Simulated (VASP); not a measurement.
# HfS2 in VASP: further runs

The runs below take HfS2 through single point, with PBE+D3(BJ).

Everything below comes from runs of VASP 6.6.1. Logs are shortened: lines on timing, memory, paths and dates and some standing lists are left out, and cuts for length are marked.

**1. The cell of the first run**

The cell holds a slab with vacuum, 3 atoms: a = 3.618 Å, b = 3.618 Å, c = 31.825 Å, α = 90.00°, β = 90.00°, γ = 120.00°.

**2. Single point, PBE+D3(BJ)**

Input file INCAR:

```
SYSTEM = HfS2
ALGO = Normal
DIPOL = 0.5 0.5 0.500
EDIFF = 1E-6
ENCUT = 400
GGA = PE
GGA_COMPAT = .False.
IDIPOL = 3
ISIF = 2
ISMEAR = 0
IVDW = 12
LASPH = .True.
LCHARG = .False.
LDIPOL = .True.
LREAL = .False.
LWAVE = .False.
NBANDS = 18
NELM = 120
NELMDL = -8
PREC = Accurate
SIGMA = 0.02
```

Input file KPOINTS:

```
k-points
0
Gamma
  9 9 1
  0 0 0
```

Input file POSCAR:

```
HfS2
1.0
    3.6180000000      0.0000000000      0.0000000000
   -1.8090000000      3.1332799109      0.0000000000
    0.0000000000      0.0000000000     31.8247012176
S Hf
2 1
Direct
    0.6666666667      0.3333333333      0.4530867552
    0.3333333333      0.6666666667      0.5469132448
    0.0000000000      0.0000000000      0.5000000000
```

Potentials or basis: VASP PAW PBE potentials, release 64 (S, Hf_pv).

The run is started by

```sh
cat potpaw_PBE.64/S/POTCAR potpaw_PBE.64/Hf_pv/POTCAR > POTCAR
mpirun -np 1 vasp_std > vasp.out
```

OUTCAR:

```text
SYSTEM = HfS2
   EDIFF = 1E-6
   ENCUT = 400
   GGA = PE
   ISIF = 2
   ISMEAR = 0
   IVDW = 12
   LASPH = .True.
   LREAL = .False.
   NELM = 120
   NELMDL = -8
   PREC = Accurate
 IVDW          = 12

 ion  position               nearest neighbor table
   1  0.667  0.333  0.453-   3 2.57   3 2.57   3 2.57
   2  0.333  0.667  0.547-   3 2.57   3 2.57   3 2.57
   3  0.000  0.000  0.500-   1 2.57   2 2.57   1 2.57   2 2.57   1 2.57   2 2.57

  LATTYP: Found a hexagonal cell.
 ALAT       =     3.6180000000
 C/A-ratio  =     8.7962137141

  Lattice vectors:

 A1 = (   3.6180000000,   0.0000000000,   0.0000000000)
 A2 = (  -1.8090000000,   3.1332799109,   0.0000000000)
 A3 = (   0.0000000000,   0.0000000000,  31.8247012176)

Analysis of symmetry for initial positions (statically):
=====================================================================
 Subroutine PRICEL returns:
 Original cell was already a primitive cell.

 Routine SETGRP: Setting up the symmetry group for a
 hexagonal supercell.

 Subroutine GETGRP returns: Found 12 space group operations
 (whereof 12 operations were pure point group operations)
 out of a pool of 24 trial point group operations.

The static configuration has the point symmetry D_3d.

Analysis of symmetry for dynamics (positions and initial velocities):
=====================================================================
 Subroutine PRICEL returns:
 Original cell was already a primitive cell.

 Routine SETGRP: Setting up the symmetry group for a
 hexagonal supercell.

 Subroutine GETGRP returns: Found 12 space group operations
 (whereof 12 operations were pure point group operations)
 out of a pool of 24 trial point group operations.

The dynamic configuration has the point symmetry D_3d.

 Subroutine INISYM returns: Found 12 space group operations
 (whereof 12 operations are pure point group operations),
 and found     1 'primitive' translations

----------------------------------------------------------------------------------------

                                     Primitive cell

  volume of cell :     360.7714

  direct lattice vectors                    reciprocal lattice vectors
     3.618000000  0.000000000  0.000000000     0.276395799  0.159577189  0.000000000
    -1.809000000  3.133279911  0.000000000     0.000000000  0.319154378  0.000000000
     0.000000000  0.000000000 31.824701218     0.000000000  0.000000000  0.031422133

  length of vectors
     3.618000000  3.618000000 31.824701218     0.319154378  0.319154378  0.031422133

  position of ions in fractional coordinates (direct lattice)
     0.666666667  0.333333333  0.453086755
     0.333333333  0.666666667  0.546913245
     0.000000000  0.000000000  0.500000000

  ion indices of the primitive-cell ions
   primitive index   ion index
                 1           1
                 2           2
                 3           3

----------------------------------------------------------------------------------------

 KPOINTS: k-points

Automatic generation of k-mesh.
 Grid dimensions read from file:
 generate k-points for:    9    9    1

 Generating k-lattice:

  Cartesian coordinates                     Fractional coordinates (reciprocal lattice)
     0.030710644  0.017730799  0.000000000     0.111111111  0.000000000  0.000000000
     0.000000000  0.035461598  0.000000000     0.000000000  0.111111111  0.000000000
     0.000000000  0.000000000  0.031422133     0.000000000  0.000000000  1.000000000

  Length of vectors
     0.035461598  0.035461598  0.031422133

  Shift w.r.t. Gamma in fractional coordinates (k-lattice)
     0.000000000  0.000000000  0.000000000

 Subroutine IBZKPT returns following result:
 ===========================================

 Found     12 irreducible k-points:

 Following reciprocal coordinates:
            Coordinates               Weight
  0.000000  0.000000  0.000000      1.000000
  0.111111 -0.000000  0.000000      6.000000
  0.222222  0.000000  0.000000      6.000000
  0.333333  0.000000  0.000000      6.000000
  0.444444  0.000000  0.000000      6.000000
  0.111111  0.111111  0.000000      6.000000
  0.222222  0.111111  0.000000     12.000000
  0.333333  0.111111  0.000000     12.000000
  0.444444  0.111111  0.000000      6.000000
  0.222222  0.222222  0.000000      6.000000
  0.333333  0.222222  0.000000     12.000000
  0.333333  0.333333  0.000000      2.000000
   k-points           NKPTS =     12   k-points in BZ     NKDIM =     12   number of bands    NBANDS=     18
   number of dos      NEDOS =    301   number of ions     NIONS =      3
   total plane-waves  NPLWV = 120960
   dimension x,y,z NGX =    24 NGY =   24 NGZ =  210
   dimension x,y,z NGXF=    48 NGYF=   48 NGZF=  420
   ions per type =               2   1
   NGX,Y,Z   is equivalent  to a cutoff of  11.03, 11.03, 10.97 a.u.
   NGXF,Y,Z  is equivalent  to a cutoff of  22.06, 22.06, 21.94 a.u.
 SYSTEM =  HfS2
   PREC   = accura    normal or accurate (medium, high low for compatibility)
   ISTART =      0    job   : 0-new  1-cont  2-samecut
   ICHARG =      2    charge: 1-file 2-atom 10-const
   ISPIN  =      1    spin polarized calculation?
   LNONCOLLINEAR =      F non collinear calculations
   LSORBIT =      F    spin-orbit coupling
   LASPH  =      T    aspherical Exc in radial PAW
   ENCUT  =  400.0 eV  29.40 Ry    5.42 a.u.   5.90  5.90 51.90*2*pi/ulx,y,z
   NELM   =    120;   NELMIN=  2; NELMDL= -8     # of ELM steps
   EDIFF  = 0.1E-05   stopping-criterion for ELM
   LREAL  =      F    real-space projection
   EDIFFG = 0.1E-04   stopping-criterion for IOM
   NSW    =      0    number of steps for IOM
   IBRION =     -1    ionic relax: 0-MD 1-quasi-New 2-CG
   NFREE  =      0    steps in history (QN), initial steepest desc. (CG)
   ISIF   =      2    stress and relaxation
   ISYM   =      2    0-nonsym 1-usesym 2-fastsym
   POTIM  = 0.5000    time-step for ionic-motion
   TEBEG  =    0.0;   TEEND  =   0.0 temperature during run
   PSTRESS=    0.0 pullay stress
   NELECT =      22.0000    total number of electrons
   NUPDOWN=      -1.0000    fix difference up-down
   EMIN   =  10.00;   EMAX   =-10.00  energy-range for DOS
   EFERMI =   0.00;   METHOD = LEGACY
   ISMEAR =     0;   SIGMA  =   0.02  broadening in eV -4-tet -1-fermi 0-gaus
   EFERMI_NEDOS =   21; number of points for ismear=-14 and -15
   IALGO  =     38    algorithm
   IMIX   =      4    mixing-type and parameters
     AMIX     =   0.40;   BMIX     =  1.00
     AMIX_MAG =   1.60;   BMIX_MAG =  1.00
  volume/ion in A,a.u.               =     120.26       811.54
  Fermi-wavevector in a.u.,A,eV,Ry     =   0.644375  1.217691  5.649391  0.415219
  Thomas-Fermi vector in A             =   1.711682
   LORBIT       =      0    0 simple, 1 ext, 2 COOP (PROOUT), +10 PAW based schemes
   GGA     = PE    functional components
   LHFCALC =     F    Hartree Fock is set to
   AEXX    =    0.0000 exact exchange contribution
   IVDW    =    12    specifies the selected vdW correction
   LEPSILON=     F    determine dielectric tensor
   LRPA    =     F    only Hartree local field effects (RPA)
 non-spin polarized calculation
 Gauss-broadening in eV      SIGMA  =   0.02
  energy-cutoff  :      400.00
  volume of cell :      360.77
 maximum number of plane-waves:      6600
 NGX is ok and might be reduce to    24

 number of electron      22.0000000 magnetization

 dipolmoment           0.000000      0.000000     -0.000000 electrons x Angstroem

 Free energy of the ion-electron system (eV)
  ---------------------------------------------------
  ext. energy  EPLUGINS =         0.00000000
  ---------------------------------------------------
  free energy    TOTEN  =       -22.90195777 eV

  energy without entropy =      -22.90195777  energy(sigma->0) =      -22.90195777

 E-fermi :  -4.3677     XC(G=0):  -2.1280

 val. band max:       -4.5453001594   @ k =   0.0000   0.0000   0.0000
 cond. band min:      -3.4086414830   @ k =   0.4444   0.0000   0.0000
 fundamental gap:      1.1366586763
 Fermi energy:        -4.3676759916

 k-point     1 :       0.0000    0.0000    0.0000
  band No.  band energies     occupation
      1     -35.2896      2.00000
      2     -35.1885      2.00000
      3     -35.1885      2.00000
      4     -17.3342      2.00000
      5     -16.0496      2.00000
      6      -8.6860      2.00000
[... 10 lines left out ...]
     17       0.9496      0.00000
     18       1.4020      0.00000

 k-point     2 :       0.1111   -0.0000    0.0000
  band No.  band energies     occupation
      1     -35.2852      2.00000
      2     -35.2112      2.00000
      3     -35.1936      2.00000
      4     -17.1962      2.00000
      5     -16.0505      2.00000
      6      -8.5270      2.00000
[... 10 lines left out ...]
     17       1.1199      0.00000
     18       1.6645      0.00000

 k-point     3 :       0.2222    0.0000    0.0000
  band No.  band energies     occupation
      1     -35.2751      2.00000
      2     -35.2673      2.00000
      3     -35.2066      2.00000
      4     -16.8300      2.00000
      5     -16.0481      2.00000
      6      -8.1778      2.00000
[... 10 lines left out ...]
     17       1.9835      0.00000
     18       2.2866      0.00000

 k-point     4 :       0.3333    0.0000    0.0000
  band No.  band energies     occupation
      1     -35.3323      2.00000
      2     -35.2613      2.00000
      3     -35.2214      2.00000
      4     -16.4114      2.00000
      5     -15.9960      2.00000
      6      -8.5299      2.00000
[... 123 lines left out ...]
      4     -16.1643      2.00000
      5     -16.0237      2.00000
      6      -8.3598      2.00000
[... 10 lines left out ...]
     17       3.1285      0.00000
     18       3.3740      0.00000

 k-point    11 :       0.3333    0.2222    0.0000
  band No.  band energies     occupation
      1     -35.3492      2.00000
      2     -35.2782      2.00000
      3     -35.2496      2.00000
      4     -16.0374      2.00000
      5     -15.8765      2.00000
      6      -8.6594      2.00000
[... 10 lines left out ...]
     17       2.9930      0.00000
     18       3.4180      0.00000

 k-point    12 :       0.3333    0.3333    0.0000
  band No.  band energies     occupation
      1     -35.3205      2.00000
      2     -35.3205      2.00000
      3     -35.2475      2.00000
      4     -15.9101      2.00000
      5     -15.9101      2.00000
      6      -8.2475      2.00000
[... 10 lines left out ...]
     17       3.1633      0.00000
     18       4.6103      0.00000

------------------------ aborting loop because EDIFF is reached ----------------------------------------

 vacuum level on the upper side and lower side of the slab       (xc-potential included)        -0.006        -0.006

 Edisp (eV)   -0.67983

 E8    (eV) :    -0.3122

  FORCE on cell =-STRESS in cart. coord.  units (eV):
  Direction    XX          YY          ZZ          XY          YZ          ZX
  --------------------------------------------------------------------------------------
  -------------------------------------------------------------------------------------
  Total      -0.94538    -0.94538    -1.54865     0.00000     0.00000    -0.00000
  in kB      -4.19842    -4.19842    -6.87751     0.00000     0.00000    -0.00000
  external pressure =       -5.09 kB  Pullay stress =        0.00 kB

 VOLUME and BASIS-vectors are now :
 -----------------------------------------------------------------------------
  energy-cutoff  :      400.00
  volume of cell :      360.77
      direct lattice vectors                 reciprocal lattice vectors
     3.618000000  0.000000000  0.000000000     0.276395799  0.159577189  0.000000000
    -1.809000000  3.133279911  0.000000000     0.000000000  0.319154378  0.000000000
     0.000000000  0.000000000 31.824701218     0.000000000  0.000000000  0.031422133

 POSITION                                       TOTAL-FORCE (eV/Angst)
 -----------------------------------------------------------------------------------
      1.80900      1.04443     14.41935        -0.000000     -0.000000      0.509825
     -0.00000      2.08885     17.40535         0.000000      0.000000     -0.509825
      0.00000      0.00000     15.91235        -0.000000      0.000000      0.000000
 -----------------------------------------------------------------------------------
    total drift:                                0.000000     -0.000000      0.000000

  FREE ENERGIE OF THE ION-ELECTRON SYSTEM (eV)
  ---------------------------------------------------
  free  energy   TOTEN  =       -23.5817845885 eV

  energy  without entropy=      -23.5817845885  energy(sigma->0) =      -23.58178459

 vacuum level on the upper side and lower side of the slab         1.768         1.768
```

Run time: 74 s. Hardware: 1 thread of Intel Xeon 8481C, shared host; peak memory 0.33 GiB.

Results:

```yaml
Free_energy: -23.5818 eV
Largest_force: 0.510 eV/Å
Band_gap_on_the_k_mesh: 1.14 eV (least direct gap 2.06 eV)
Dispersion_energy_per_atom: -0.227 eV
```

Forces in eV/Å, atoms in the order of the input:
```
S    0.000  0.000  0.510
S    0.000  0.000 -0.510
Hf   0.000  0.000  0.000
```

Caveat: spin-orbit coupling is left out, which moves the levels of the heavy elements.

(Part 1 of 2 ends here.)
